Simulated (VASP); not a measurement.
# SiGe (P-6m2) in VASP: single point with PBE

Aim: the single point of SiGe with PBE.

Program: VASP 6.6.1. These are calculated values, not measurements. Logs are shortened: lines on timing, memory, paths and dates and some standing lists are left out, and cuts for length are marked.

## 1. The cell of the first run

It takes space group P-6m2 (No. 187, hexagonal). Conventional cell: a = 3.945 Å, b = 3.945 Å, c = 6.512 Å, α = 90.00°, β = 90.00°, γ = 120.00°. Within 3.2 Å of Ge (site symmetry 3m) lie 3 Si at 2.42 Å and 1 Ge at 2.50 Å. Within 3.1 Å of Si (site symmetry 3m) lie 1 Si at 2.38 Å and 3 Ge at 2.42 Å.

## 2. Single point, PBE

INCAR

```
ALGO = Normal
EDIFF = 1E-6
ENCUT = 500
GGA = PE
GGA_COMPAT = False
ISIF = 2
ISMEAR = 0
LASPH = True
LCHARG = True
LELF = True
LREAL = False
LVHAR = True
LWAVE = False
NBANDS = 26
NELM = 120
PREC = Accurate
SIGMA = 0.02
```

KPOINTS

```
k-points
0
Gamma
  12 12 6
```

POSCAR

```
SiGe
1.0
    3.9453203965      0.0000000000      0.0000000000
   -1.9726601983      3.4167476895      0.0000000000
    0.0000000000      0.0000000000      6.5115028985
Ge Si
2 2
Direct
    0.3333333333      0.6666666667     -0.0048089025
    0.3333333333      0.6666666667      0.3788089025
    0.6666666667      0.3333333333      0.5042763220
    0.6666666667      0.3333333333      0.8697236780
```

Potentials or basis: VASP PAW PBE potentials, release 64 (Ge_d, Si).

The run is started by

```
$ cat potpaw_PBE.64/Ge_d/POTCAR potpaw_PBE.64/Si/POTCAR > POTCAR
$ mpirun -np 1 vasp_std > vasp.out
```

OUTCAR:

```text
EDIFF = 1E-6
   ENCUT = 500
   GGA = PE
   ISIF = 2
   ISMEAR = 0
   LASPH = True
   LREAL = False
   NELM = 120
   PREC = Accurate

 ion  position               nearest neighbor table
   1  0.333  0.667  0.995-   4 2.42   4 2.42   4 2.42   2 2.50
   2  0.333  0.667  0.379-   3 2.42   3 2.42   3 2.42   1 2.50
   3  0.667  0.333  0.504-   4 2.38   2 2.42   2 2.42   2 2.42
   4  0.667  0.333  0.870-   3 2.38   1 2.42   1 2.42   1 2.42

  LATTYP: Found a hexagonal cell.
 ALAT       =     3.9453203965
 C/A-ratio  =     1.6504370353

  Lattice vectors:

 A1 = (   3.9453203965,   0.0000000000,   0.0000000000)
 A2 = (  -1.9726601983,   3.4167476895,   0.0000000000)
 A3 = (   0.0000000000,   0.0000000000,   6.5115028985)

Analysis of symmetry for initial positions (statically):
=====================================================================
 Subroutine PRICEL returns:
 Original cell was already a primitive cell.

 Routine SETGRP: Setting up the symmetry group for a
 hexagonal supercell.

 Subroutine GETGRP returns: Found 12 space group operations
 (whereof  6 operations were pure point group operations)
 out of a pool of 24 trial point group operations.

The static configuration has the point symmetry C_3v.
 The point group associated with its full space group is D_3h.

Analysis of symmetry for dynamics (positions and initial velocities):
=====================================================================
 Subroutine PRICEL returns:
 Original cell was already a primitive cell.

 Routine SETGRP: Setting up the symmetry group for a
 hexagonal supercell.

 Subroutine GETGRP returns: Found 12 space group operations
 (whereof  6 operations were pure point group operations)
 out of a pool of 24 trial point group operations.

The dynamic configuration has the point symmetry C_3v.
 The point group associated with its full space group is D_3h.

 Subroutine INISYM returns: Found 12 space group operations
 (whereof  6 operations are pure point group operations),
 and found     1 'primitive' translations

----------------------------------------------------------------------------------------

                                     Primitive cell

  volume of cell :      87.7761

  direct lattice vectors                    reciprocal lattice vectors
     3.945320397  0.000000000  0.000000000     0.253464839  0.146337993  0.000000000
    -1.972660198  3.416747690  0.000000000     0.000000000  0.292675986  0.000000000
     0.000000000  0.000000000  6.511502898     0.000000000  0.000000000  0.153574377

  length of vectors
     3.945320397  3.945320397  6.511502898     0.292675986  0.292675986  0.153574377

  position of ions in fractional coordinates (direct lattice)
     0.333333333  0.666666667  0.995191097
     0.333333333  0.666666667  0.378808902
     0.666666667  0.333333333  0.504276322
     0.666666667  0.333333333  0.869723678

  ion indices of the primitive-cell ions
   primitive index   ion index
                 1           1
                 2           2
                 3           3
                 4           4

----------------------------------------------------------------------------------------

 KPOINTS: k-points

Automatic generation of k-mesh.
 Grid dimensions read from file:
 generate k-points for:   12   12    6

 Generating k-lattice:

  Cartesian coordinates                     Fractional coordinates (reciprocal lattice)
     0.021122070  0.012194833  0.000000000     0.083333333  0.000000000  0.000000000
     0.000000000  0.024389666  0.000000000     0.000000000  0.083333333  0.000000000
     0.000000000  0.000000000  0.025595729     0.000000000  0.000000000  0.166666667

  Length of vectors
     0.024389666  0.024389666  0.025595729

  Shift w.r.t. Gamma in fractional coordinates (k-lattice)
     0.000000000  0.000000000  0.000000000

 Subroutine IBZKPT returns following result:
 ===========================================

 Found     76 irreducible k-points:

 Following reciprocal coordinates:
            Coordinates               Weight
  0.000000  0.000000  0.000000      1.000000
  0.083333  0.000000  0.000000      6.000000
  0.166667  0.000000  0.000000      6.000000
  0.250000  0.000000  0.000000      6.000000
  0.333333  0.000000  0.000000      6.000000
  0.416667  0.000000  0.000000      6.000000
[... 16 lines left out ...]
  0.250000  0.000000  0.166667     12.000000
  0.333333  0.000000  0.166667     12.000000
 [... further k-points ...]
   k-points           NKPTS =     76   k-points in BZ     NKDIM =     76   number of bands    NBANDS=     26
   number of dos      NEDOS =    301   number of ions     NIONS =      4
   total plane-waves  NPLWV =  43200
   dimension x,y,z NGX =    30 NGY =   30 NGZ =   48
   dimension x,y,z NGXF=    60 NGYF=   60 NGZF=   96
   ions per type =               2   2
   NGX,Y,Z   is equivalent  to a cutoff of  12.64, 12.64, 12.25 a.u.
   NGXF,Y,Z  is equivalent  to a cutoff of  25.28, 25.28, 24.51 a.u.
 SYSTEM =  unknown system
   PREC   = accura    normal or accurate (medium, high low for compatibility)
   ISTART =      0    job   : 0-new  1-cont  2-samecut
   ICHARG =      2    charge: 1-file 2-atom 10-const
   ISPIN  =      1    spin polarized calculation?
   LNONCOLLINEAR =      F non collinear calculations
   LSORBIT =      F    spin-orbit coupling
   LASPH  =      T    aspherical Exc in radial PAW
   ENCUT  =  500.0 eV  36.75 Ry    6.06 a.u.   7.19  7.19 11.87*2*pi/ulx,y,z
   NELM   =    120;   NELMIN=  2; NELMDL= -5     # of ELM steps
   EDIFF  = 0.1E-05   stopping-criterion for ELM
   LREAL  =      F    real-space projection
[... 7 lines left out ...]
   TEBEG  =    0.0;   TEEND  =   0.0 temperature during run
   PSTRESS=    0.0 pullay stress
   NELECT =      36.0000    total number of electrons
   NUPDOWN=      -1.0000    fix difference up-down
   EMIN   =  10.00;   EMAX   =-10.00  energy-range for DOS
   EFERMI =   0.00;   METHOD = LEGACY
   ISMEAR =     0;   SIGMA  =   0.02  broadening in eV -4-tet -1-fermi 0-gaus
   EFERMI_NEDOS =   21; number of points for ismear=-14 and -15
   IALGO  =     38    algorithm
   IMIX   =      4    mixing-type and parameters
     AMIX     =   0.40;   BMIX     =  1.00
     AMIX_MAG =   1.60;   BMIX_MAG =  1.00
  volume/ion in A,a.u.               =      21.94       148.09
  Fermi-wavevector in a.u.,A,eV,Ry     =   1.216327  2.298524 20.129143  1.479450
  Thomas-Fermi vector in A             =   2.351684
   LORBIT       =      0    0 simple, 1 ext, 2 COOP (PROOUT), +10 PAW based schemes
   GGA     = PE    functional components
   LHFCALC =     F    Hartree Fock is set to
   AEXX    =    0.0000 exact exchange contribution
   IVDW    =     0    specifies the selected vdW correction
   LEPSILON=     F    determine dielectric tensor
   LRPA    =     F    only Hartree local field effects (RPA)
 non-spin polarized calculation
 Gauss-broadening in eV      SIGMA  =   0.02
  energy-cutoff  :      500.00
  volume of cell :       87.78
 maximum number of plane-waves:      2250
 NGX is ok and might be reduce to    30
   NGX = 15   NGY = 15   NGZ = 23

 number of electron      36.0000036 magnetization

 Free energy of the ion-electron system (eV)
  ---------------------------------------------------
  ext. energy  EPLUGINS =         0.00000000
  ---------------------------------------------------
  free energy    TOTEN  =       -19.75626901 eV

  energy without entropy =      -19.75626901  energy(sigma->0) =      -19.75626901

 E-fermi :   5.4701     XC(G=0):  -9.5598

 val. band max:        5.2958819974   @ k =   0.0000   0.0000   0.0000
 cond. band min:       5.6530835483   @ k =   0.5000   0.0000   0.5000
 fundamental gap:      0.3572015509
 Fermi energy:         5.4700805518

 k-point     1 :       0.0000    0.0000    0.0000
  band No.  band energies     occupation
      1     -19.3814      2.00000
      2     -19.3018      2.00000
      3     -19.3018      2.00000
      4     -19.2599      2.00000
      5     -19.2599      2.00000
      6     -19.2566      2.00000
[... 18 lines left out ...]
     25       9.5809      0.00000
     26      11.8085      0.00000

 k-point     2 :       0.0833    0.0000    0.0000
  band No.  band energies     occupation
      1     -19.3811      2.00000
      2     -19.3021      2.00000
      3     -19.3018      2.00000
      4     -19.2600      2.00000
      5     -19.2594      2.00000
      6     -19.2568      2.00000
[... 18 lines left out ...]
     25       9.8834      0.00000
     26      11.2658      0.00000

 k-point     3 :       0.1667    0.0000    0.0000
  band No.  band energies     occupation
      1     -19.3803      2.00000
      2     -19.3029      2.00000
      3     -19.3019      2.00000
      4     -19.2602      2.00000
      5     -19.2579      2.00000
      6     -19.2571      2.00000
[... 18 lines left out ...]
     25      10.5166      0.00000
     26      10.6770      0.00000

 k-point     4 :       0.2500    0.0000    0.0000
  band No.  band energies     occupation
      1     -19.3793      2.00000
      2     -19.3041      2.00000
      3     -19.3020      2.00000
      4     -19.2605      2.00000
      5     -19.2576      2.00000
      6     -19.2558      2.00000
[... 18 lines left out ...]
     25      11.7649      0.00000
     26      11.7772      0.00000
[... 496 lines left out ...]
      1     -19.3798      2.00000
      2     -19.3027      2.00000
      3     -19.3017      2.00000
      4     -19.2602      2.00000
      5     -19.2578      2.00000
      6     -19.2572      2.00000
[... 18 lines left out ...]
     25      10.4741      0.00000
     26      10.9550      0.00000

 k-point    23 :       0.2500    0.0000    0.1667
  band No.  band energies     occupation
      1     -19.3788      2.00000
      2     -19.3039      2.00000
      3     -19.3018      2.00000
      4     -19.2604      2.00000
      5     -19.2577      2.00000
      6     -19.2558      2.00000
[... 18 lines left out ...]
     25      11.3949      0.00000
     26      11.5310      0.00000

 k-point    24 :       0.3333    0.0000    0.1667
  band No.  band energies     occupation
      1     -19.3777      2.00000
      2     -19.3050      2.00000
      3     -19.3019      2.00000
      4     -19.2607      2.00000
      5     -19.2582      2.00000
      6     -19.2537      2.00000
[... 18 lines left out ...]
     25      12.1436      0.00000
     26      12.6605      0.00000

 [... further k-points ...]

------------------------ aborting loop because EDIFF is reached ----------------------------------------

  FORCE on cell =-STRESS in cart. coord.  units (eV):
  Direction    XX          YY          ZZ          XY          YZ          ZX
  --------------------------------------------------------------------------------------
  -------------------------------------------------------------------------------------
  Total       -0.0603890     -0.0603890     -0.0543511      0.0000000      0.0000000      0.0000000
  in kB       -1.1022803     -1.1022803     -0.9920713      0.0000000      0.0000000      0.0000000
  external PRESSURE =      -1.0655440 kB  Pullay stress =       0.0000000 kB

 VOLUME and BASIS-vectors are now :
 -----------------------------------------------------------------------------
  energy-cutoff  :      500.00
  volume of cell :       87.78
      direct lattice vectors                 reciprocal lattice vectors
     3.945320397  0.000000000  0.000000000     0.253464839  0.146337993  0.000000000
    -1.972660198  3.416747690  0.000000000     0.000000000  0.292675986  0.000000000
     0.000000000  0.000000000  6.511502898     0.000000000  0.000000000  0.153574377

 POSITION                                       TOTAL-FORCE (eV/Angst)
 -----------------------------------------------------------------------------------
     -0.00000      2.27783      6.48019        -0.000000      0.000000     -0.004749
     -0.00000      2.27783      2.46662         0.000000      0.000000      0.004749
      1.97266      1.13892      3.28360        -0.000000     -0.000000      0.000000
      1.97266      1.13892      5.66321        -0.000000      0.000000     -0.000000
 -----------------------------------------------------------------------------------
    total drift:                                0.000001     -0.000000     -0.000153

  FREE ENERGIE OF THE ION-ELECTRON SYSTEM (eV)
  ---------------------------------------------------
  free  energy   TOTEN  =       -19.7562690133 eV

  energy  without entropy=      -19.7562690133  energy(sigma->0) =      -19.75626901
```

Run time: 1.8 min. Hardware: 1 thread of Intel Xeon 8481C, shared host; peak memory 0.28 GiB.

Results:

```yaml
Free_energy: -19.7563 eV
Pressure: -0.1 GPa
Largest_force: 0.005 eV/Å
Band_gap_on_the_k_mesh: 0.36 eV (least direct gap 0.45 eV)
```

Forces on the atoms (eV/Å):
```
Ge   0.000  0.000 -0.005
Ge   0.000  0.000  0.005
Si   0.000  0.000  0.000
Si   0.000  0.000  0.000
```

Caveat: semilocal functionals underestimate gaps, and a narrow one can read as zero.
